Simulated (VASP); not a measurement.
A run of VASP 6.6.1 is set up as follows.

File POSCAR:

```
YN
1.0
    0.0000000000      2.6479930000      2.6479930000
    2.6479930000      0.0000000000      2.6479930000
    2.6479930000      2.6479930000      0.0000000000
Y N
1 1
Direct
    0.0000000000      0.0000000000      0.0000000000
    0.7500000000      0.7500000000      0.7099447517
```

File INCAR.step1:

```
SYSTEM = YN
ALGO = Normal ; EDIFF = 1E-5
ENCUT = 660 ; GGA = PE
GGA_COMPAT = .False. ; ISMEAR = 0
LASPH = .True. ; LCHARG = .False.
LREAL = .False. ; LWAVE = .True.
NBANDS = 15 ; NELM = 120
PREC = Accurate ; SIGMA = 0.05
```

File INCAR.step2:

```
SYSTEM = YN
ALGO = Normal ; EDIFF = 1E-6
ENCUT = 660 ; GGA_COMPAT = .False.
ISIF = 2 ; ISMEAR = 0
ISTART = 1 ; LASPH = .True.
LCHARG = .True. ; LELF = .True.
LMIXTAU = .True. ; LREAL = .False.
LVHAR = .True. ; LWAVE = .False.
METAGGA = R2SCAN ; NBANDS = 15
NELM = 120 ; PREC = Accurate
SIGMA = 0.05
```

The input KPOINTS:

```
k-points
0
Gamma
  10 10 10
  0 0 0
```

Potentials or basis: VASP PAW PBE potentials, release 64 (Y_sv, N).

Run with:

```console
$ cat potpaw_PBE.64/Y_sv/POTCAR potpaw_PBE.64/N/POTCAR > POTCAR
$ cp INCAR.step1 INCAR
$ mpirun -np 1 vasp_std > vasp.out
$ cp INCAR.step2 INCAR
$ mpirun -np 1 vasp_std > vasp.out
```

(1) Estimate the band gap on the k mesh.

(2) Estimate the largest force.

(3) What does it give for the pressure?

## Answers

(1) 2.43 eV (least direct gap 2.60 eV).

(2) 1.277 eV/Å.

(3) -1.0 GPa.

Caveat: the cell differs from its parent crystal (atom 2 (N) moved by (-0.150, +0.000) A along [1 1 0] and z); the PAW data sets were made with another functional, which shifts forces and pressure a little.

The r2SCAN single point behind this (2 atoms in its input) took 23 min (wall time) on one MPI rank of AMD EPYC 9755. The host was shared, so the time is rough.
